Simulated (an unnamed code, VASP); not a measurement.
## Rh in VASP and in the unnamed code

File INCAR:

```
  ALGO = Fast
  EDIFF = 1E-6
  ENCUT = 520
  GGA = PS
  ISIF = 2
  ISMEAR = 0
  LASPH = True
  LCHARG = False
  LREAL = False
  LWAVE = False
  NBANDS = 38
  NELM = 80
  PREC = Accurate
  SIGMA = 0.15
```

KPOINTS

```
k-points
0
Gamma
  18 18 6
```

POSCAR

```
Rh
1.0
    2.9209141913      0.0000000000      0.0000000000
   -1.4604570956      2.3595102260      0.0000000000
    0.0000000000      0.0000000000      7.7674847597
Rh
4
Direct
    0.0000000000      0.0000000000      0.0000000000
    0.3333333333      0.6666666667      0.2500000000
    0.0000000000      0.0000000000      0.5000000000
    0.6666666667      0.3333333333      0.7500000000
```

Input for the unnamed code:

```yaml
crystal:
  lattice:
    - [2.9209141913, 0.0, 0.0]
    - [-1.4604570956, 2.359510226, 0.0]
    - [0.0, 0.0, 7.7674847597]
  atoms:
    - { symbol: Rh, position: [0.0, 0.0, 0.0] }
    - { symbol: Rh, position: [0.3333333333, 0.6666666667, 0.25] }
    - { symbol: Rh, position: [0.0, 0.0, 0.5] }
    - { symbol: Rh, position: [0.6666666667, 0.3333333333, 0.75] }
basis:
  ecutwfc: 420
kpoints:
  mp_grid: { grid: [18, 18, 6] }
hamiltonian:
  xc: pbesol
  pseudopotentials: { kind: paw, paw: { folder: soft_1 } }
scf:
  occupations: { method: gaussian, width: 0.15 }
output:
  forces: true
  stress: true
  eigenvalues: true
```

Change from the starting cell: strain +e along x and -e along y +0.0367, strain +e along z and -e/2 along x and y -0.1100.

Alike in both runs: task single point; functional PBEsol; k mesh 18 × 18 × 6; occupations gaussian, width 0.15 eV; no spin polarisation.

|  | VASP | unnamed code |
| --- | --- | --- |
| version | VASP 6.6.1 | unnamed code |
| potentials or method | VASP PAW PBE potentials, release 64 (Rh_pv) | scalar-relativistic, plane waves, PAW |
| plane-wave cutoff (eV) | 520 | 420 |
| valence electrons in the cell | 60 | 68 |

VASP gave:

* gap on the k mesh at the Fermi level (eV): none
* pressure (GPa): 13.6
* traceless stress, the component that is largest in VASP (GPa): 32.17
* rms of the force components (eV/Å): 0.182

Estimate the unnamed code's values.

gap on the k mesh at the Fermi level (eV): none; pressure (GPa): 13.6; traceless stress, the component that is largest in VASP (GPa): 32.21; rms of the force components (eV/Å): 0.181.

VASP's potentials were made for PBE, not for PBEsol, and the unnamed code warns of the same on its side. Atom by atom the forces differ by 0.001 eV/Å (rms over components). A gap of «none» marks a metal or a gap that the smearing closes. VASP's potentials hold 60 valence electrons a cell and the unnamed code's 68, so a difference there can come from the potentials and not from the codes.

Run times:

- unnamed code: 23 s of wall time on 2 threads of an Arm Neoverse V1, started by `dft run input.yaml --threads 2 --pin off --max-ram 4096MiB --backend cpu --events-out ev --progress --plain --runs-dir out`.

Each run was timed once on a shared host, so it is rough. A run may also have computed things that aren't shown. The unnamed code was a development build.
